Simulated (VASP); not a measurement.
# NaCl (Fm-3m) in VASP: notebook

NaCl is run at these levels: PBEsol; tasks: vibrations by perturbation theory, elastic constants.

All numbers are computed with VASP 6.6.1; they aren't measurements. Logs are shortened: lines on timing, memory, paths and dates and some standing lists are left out, and cuts for length are marked.

**1. The cell of the first run**

It takes space group Fm-3m (No. 225, cubic). Conventional cell: a = 5.639 Å, b = 5.639 Å, c = 5.639 Å, α = 90.00°, β = 90.00°, γ = 90.00°. Within 3.7 Å of Na (site symmetry m-3m) lie 6 Cl at 2.82 Å. Within 3.7 Å of Cl (site symmetry m-3m) lie 6 Na at 2.82 Å.

**2. Vibrations by perturbation theory, PBEsol (phonons at volume x 1.02)**

File INCAR:

```
SYSTEM = NaCl
PREC = Accurate
ENCUT = 520
EDIFF = 1E-8
ISMEAR = 0
SIGMA = 0.01
LREAL = .False.
LASPH = .True.
NELM = 60
ALGO = Normal
ISIF = 2
LWAVE = .False.
LCHARG = .False.
GGA = PS
IBRION = 8
NSW = 1
LEPSILON = .True.
```

File KPOINTS:

```
Automatic mesh
0
Gamma
  8 8 8
  0 0 0
```

File POSCAR:

```
NaCl
1.0
    0.0000000000      2.8195021016      2.8195021016
    2.8195021016      0.0000000000      2.8195021016
    2.8195021016      2.8195021016      0.0000000000
Na Cl
1 1
Direct
    0.0000000000      0.0000000000      0.0000000000
    0.5000000000      0.5000000000      0.5000000000
```

Potentials or basis: VASP PAW PBE potentials, release 64 (Na_pv, Cl).

On the command line:

```bash
cat potpaw_PBE.64/Na_pv/POTCAR potpaw_PBE.64/Cl/POTCAR > POTCAR
mpirun -np 1 vasp_std > vasp.out
```

OUTCAR:

```text
SYSTEM = NaCl
   PREC = Accurate
   ENCUT = 520
   EDIFF = 1E-8
   ISMEAR = 0
   LREAL = .False.
   LASPH = .True.
   NELM = 60
   ISIF = 2
   GGA = PS
   IBRION = 8
   NSW = 1
   LEPSILON = .True.

 ion  position               nearest neighbor table
   1  0.000  0.000  0.000-
   2  0.500  0.500  0.500-

  LATTYP: Found a face centered cubic cell.
 ALAT       =     5.6390042032

  Lattice vectors:

 A1 = (   0.0000000000,   2.8195021016,   2.8195021016)
 A2 = (   2.8195021016,   0.0000000000,   2.8195021016)
 A3 = (   2.8195021016,   2.8195021016,   0.0000000000)

Analysis of symmetry for initial positions (statically):
=====================================================================
 Subroutine PRICEL returns:
 Original cell was already a primitive cell.

 Routine SETGRP: Setting up the symmetry group for a
 face centered cubic supercell.

 Subroutine GETGRP returns: Found 48 space group operations
 (whereof 48 operations were pure point group operations)
 out of a pool of 48 trial point group operations.

The static configuration has the point symmetry O_h .

Analysis of symmetry for dynamics (positions and initial velocities):
=====================================================================
 Subroutine PRICEL returns:
 Original cell was already a primitive cell.

 Routine SETGRP: Setting up the symmetry group for a
 face centered cubic supercell.

 Subroutine GETGRP returns: Found 48 space group operations
 (whereof 48 operations were pure point group operations)
 out of a pool of 48 trial point group operations.

The dynamic configuration has the point symmetry O_h .

 Subroutine INISYM returns: Found 48 space group operations
 (whereof 48 operations are pure point group operations),
 and found     1 'primitive' translations

----------------------------------------------------------------------------------------

                                     Primitive cell

  volume of cell :      44.8278

  direct lattice vectors                    reciprocal lattice vectors
     0.000000000  2.819502102  2.819502102    -0.177336275  0.177336275  0.177336275
     2.819502102  0.000000000  2.819502102     0.177336275 -0.177336275  0.177336275
     2.819502102  2.819502102  0.000000000     0.177336275  0.177336275 -0.177336275

  length of vectors
     3.987378111  3.987378111  3.987378111     0.307155438  0.307155438  0.307155438

  position of ions in fractional coordinates (direct lattice)
     0.000000000  0.000000000  0.000000000
     0.500000000  0.500000000  0.500000000

  ion indices of the primitive-cell ions
   primitive index   ion index
                 1           1
                 2           2

----------------------------------------------------------------------------------------

 KPOINTS: Automatic mesh

Automatic generation of k-mesh.
 Grid dimensions read from file:
[... 485 lines left out ...]
           2.805542     0.000000     0.000000
           0.000000     2.805542     0.000000
          -0.000000     0.000000     2.805542
 ------------------------------------------------------

 Free energy of the ion-electron system (eV)
  ---------------------------------------------------
  ---------------------------------------------------
  free energy    TOTEN  =        -0.21611805 eV

  energy without entropy =       -0.21611805

------------------------ aborting loop because EDIFF is reached ----------------------------------------

--------------------------------------- Ionic step        2  -------------------------------------------

------------------------ aborting loop because EDIFF is reached ----------------------------------------

--------------------------------------- Ionic step        3  -------------------------------------------

------------------------ aborting loop because EDIFF is reached ----------------------------------------

 PIEZOELECTRIC TENSOR FIELD DIRECTION 3  (e Angst)
 -----------------------------------------------------------------------------
    -0.00024  0.00000  0.00000           (  0.00000  0.00000  0.00000)
     0.00000 -0.00024 -0.00000           (  0.00000  0.00000 -0.00000)
     0.00000 -0.00000 -0.00037           (  0.00000 -0.00000  0.00000)

 PIEZOELECTRIC TENSOR FIELD DIRECTION 3  (C/m^2)
 -----------------------------------------------------------------------------
    -0.00009  0.00000  0.00000
     0.00000 -0.00009 -0.00000
     0.00000 -0.00000 -0.00013

--------------------------------------- Ionic step        4  -------------------------------------------

------------------------ aborting loop because EDIFF is reached ----------------------------------------

[... ionic steps 5 to 6 ...]

--------------------------------------- Ionic step        7  -------------------------------------------

 Free energy of the ion-electron system (eV)
  ---------------------------------------------------
  ---------------------------------------------------
  free energy    TOTEN  =        -0.19388282 eV

  energy without entropy =       -0.19388282

------------------------ aborting loop because EDIFF is reached ----------------------------------------

 INTERNAL STRAIN TENSOR  FOR ION    2  DIRECTION 1   (eV/Angst):
 -----------------------------------------------------------------------------
     0.00400 -0.00000  0.00000
    -0.00000  0.00315 -0.00000
     0.00000 -0.00000  0.00315

 MACROSCOPIC STATIC DIELECTRIC TENSOR (including local field effects in DFT)
 ------------------------------------------------------
           2.548711     0.000000    -0.000000
           0.000000     2.548711    -0.000000
           0.000000     0.000000     2.548711
 ------------------------------------------------------

 PIEZOELECTRIC TENSOR (including local field effects)  for field in x, y, z        (e  Angst)
          XX          YY          ZZ          XY          YZ          ZX
  --------------------------------------------------------------------------------
  x     0.00000     0.00000     0.00000     0.00000     0.00000     0.00000
  y     0.00000     0.00000     0.00000     0.00000     0.00000     0.00000
  z     0.00000     0.00000     0.00000     0.00000     0.00000     0.00000

 PIEZOELECTRIC TENSOR (including local field effects)  for field in x, y, z        (C/m^2)
          XX          YY          ZZ          XY          YZ          ZX
  --------------------------------------------------------------------------------
  x     0.00000     0.00000     0.00000     0.00000     0.00000     0.00000
  y     0.00000     0.00000     0.00000     0.00000     0.00000     0.00000
  z     0.00000     0.00000     0.00000     0.00000     0.00000     0.00000

 BORN EFFECTIVE CHARGES (including local field effects) (in |e|, cummulative output)
 ---------------------------------------------------------------------------------
 ion    1
    1     1.09579     0.00000     0.00000
    2     0.00000     1.09579     0.00000
    3     0.00000     0.00000     1.09579
 ion    2
    1    -1.09579     0.00000     0.00000
    2     0.00000    -1.09579     0.00000
    3     0.00000     0.00000    -1.09579

 INTERNAL STRAIN TENSOR FOR ION    2 for displacements in x,y,z  (eV/Angst):
          X           Y           Z          XY          YZ          ZX
  --------------------------------------------------------------------------------
  x     0.00000     0.00000     0.00000     0.00000     0.00000     0.00000
  y     0.00000     0.00000     0.00000     0.00000     0.00000     0.00000
  z     0.00000     0.00000     0.00000     0.00000     0.00000     0.00000

 SECOND DERIVATIVES (NOT SYMMETRIZED)
 ------------------------------------
               1X          1Y          1Z          2X          2Y          2Z
  1X    -1.298216    0.000000    0.000000    1.298216    0.000000    0.000000
  1Y     0.000000   -1.298216    0.000000    0.000000    1.298216    0.000000
  1Z     0.000000    0.000000   -1.298216    0.000000    0.000000    1.298216
  2X     1.303036    0.000000    0.000000   -1.303036    0.000000    0.000000
  2Y     0.000000    1.303036    0.000000    0.000000   -1.303036    0.000000
  2Z     0.000000    0.000000    1.303036    0.000000    0.000000   -1.303036

 Eigenvectors and eigenvalues of the dynamical matrix
 ----------------------------------------------------

   1 f  =    4.773221 THz    29.991034 2PiTHz  159.217526 cm-1    19.740448 meV
             X         Y         Z           dx          dy          dz
      0.000000  0.000000  0.000000     0.000000   -0.000000    0.778293
      2.819502  2.819502  2.819502     0.000000   -0.000000   -0.627901
[... 21 lines left out ...]
   6 f/i=    0.004322 THz     0.027156 2PiTHz    0.144168 cm-1     0.017875 meV
             X         Y         Z           dx          dy          dz
      0.000000  0.000000  0.000000    -0.414158    0.469826    0.044675
      2.819502  2.819502  2.819502    -0.513356    0.582357    0.055375

--------------------------------------------------------------------------------------------------------

 MACROSCOPIC STATIC DIELECTRIC TENSOR IONIC CONTRIBUTION
 ------------------------------------------------------
           3.726637     0.000000    -0.000000
          -0.000000     3.726637    -0.000000
          -0.000000    -0.000000     3.726637
 ------------------------------------------------------

 ELASTIC MODULI CONTR FROM IONIC RELAXATION (kBar)
 Direction    XX          YY          ZZ          XY          YZ          ZX
 --------------------------------------------------------------------------------
 XX           0.0000      0.0000      0.0000      0.0000      0.0000      0.0000
 YY           0.0000      0.0000      0.0000      0.0000      0.0000      0.0000
 ZZ           0.0000      0.0000      0.0000      0.0000      0.0000      0.0000
 XY           0.0000      0.0000      0.0000      0.0000      0.0000      0.0000
 YZ           0.0000      0.0000      0.0000      0.0000      0.0000      0.0000
 ZX           0.0000      0.0000      0.0000      0.0000      0.0000      0.0000
 --------------------------------------------------------------------------------

 PIEZOELECTRIC TENSOR IONIC CONTR  for field in x, y, z        (C/m^2)
          XX          YY          ZZ          XY          YZ          ZX
  --------------------------------------------------------------------------------
  x     0.00000     0.00000     0.00000     0.00000     0.00000     0.00000
  y     0.00000     0.00000     0.00000     0.00000     0.00000     0.00000
  z     0.00000     0.00000     0.00000     0.00000     0.00000     0.00000
```

Wall time 2.7 min (1 thread of Intel Xeon 6975P-C (Granite Rapids), shared host); peak memory 0.23 GiB.

What came out:

* Electronic dielectric tensor (diagonal): 2.55
* Born charges (mean of the diagonal): Na +1.10; Cl -1.10 e
* Highest phonon frequency at Γ, LO-TO splitting left out: 159 cm⁻¹

Phonon frequencies in cm⁻¹ (negative: imaginary):
| q point | frequencies |
| --- | --- |
| (0.000, 0.000, 0.000) | 0 0 0 159 159 159 |

Electronic dielectric tensor:
```
2.55 0.00 0.00
0.00 2.55 0.00
0.00 0.00 2.55
```

Born effective charge tensors (e):
atom 1, Na
```
1.10 0.00 0.00
0.00 1.10 0.00
0.00 0.00 1.10
```
atom 2, Cl
```
-1.10  0.00  0.00
 0.00 -1.10  0.00
 0.00  0.00 -1.10
```

Caveat: the cell differs from its parent crystal (phonons at volume x 1.02); the PAW data sets were made with another functional, which shifts forces and pressure a little.

**3. Elastic constants, PBEsol**

This run uses another cell than the first one, of 17.04 Å³/atom, 0.760 times its volume.

File INCAR:

```
SYSTEM = NaCl
PREC = Accurate
ENCUT = 600
EDIFF = 1E-8
ISMEAR = 0
SIGMA = 0.01
LREAL = .False.
LASPH = .True.
NELM = 80
ALGO = Normal
ISIF = 3
LWAVE = .False.
LCHARG = .True.
GGA = PS
NBANDS = 14
IBRION = 6
NFREE = 2
POTIM = 0.015
NSW = 1
```

KPOINTS is that of step 2.

File POSCAR:

```
NaCl
1.0
    0.0000000000      2.5731386328      2.5731386328
    2.5731386328      0.0000000000      2.5731386328
    2.5731386328      2.5731386328      0.0000000000
Na Cl
1 1
Direct
    0.0000000000      0.0000000000      0.0000000000
    0.5000000000      0.5000000000      0.5000000000
```

Potentials or basis: VASP PAW PBE potentials, release 64 (Na_pv, Cl).

On the command line:

```bash
cat potpaw_PBE.64/Na_pv/POTCAR potpaw_PBE.64/Cl/POTCAR > POTCAR
mpirun -np 1 vasp_std > vasp.out
```

It took 12 min on 1 thread of Intel Xeon Platinum 8259CL at 2.50GHz (Skylake/Cascade Lake), shared host; peak memory 0.27 GiB.

The run converged. Its results:

```yaml
Elastic_constants_C11_C12_C44: 174, 28, 12 GPa
Voigt_bulk_modulus: 77 GPa
Highest_phonon_frequency_at_Γ_LO-TO_splitting_left_out: 286 cm⁻¹
```

Phonon frequencies in cm⁻¹ (negative: imaginary):
| q point | frequencies |
| --- | --- |
| (0.000, 0.000, 0.000) | 0 0 0 286 286 286 |

Elastic tensor in Voigt notation (GPa, in the Cartesian axes of the cell as first typed):
```
174  28  28   0   0   0
 28 174  28   0   0   0
 28  28 174   0   0   0
  0   0   0  12   0   0
  0   0   0   0  12   0
  0   0   0   0   0  12
```

Clamped-ion elastic tensor (GPa):
```
174  28  28   0   0   0
 28 174  28   0   0   0
 28  28 174   0   0   0
  0   0   0  12   0   0
  0   0   0   0  12   0
  0   0   0   0   0  12
```

Note on the elastic constants: the cell is under a pressure of 12.2 GPa, the mean of the first three numbers on the first "in kB" line of OUTCAR. VASP's IBRION = 6 tables leave the pressure out of the nine constants of the upper-left block (C11, C12, …, C33). This is a convention, and it matters only for a stressed cell: the moduli and the test of stability need the slopes of stress against strain, which include it. So 12.2 GPa was added to those nine, and the others, such as C44, are unchanged. That makes C11 174 GPa in place of 162, and the Voigt bulk modulus 77 GPa in place of 64.

Caveat: the cell is under stress, which shifts elastic constants; the PAW data sets were made with another functional, which shifts forces and pressure a little.

(Continued in part 2 of 2.)
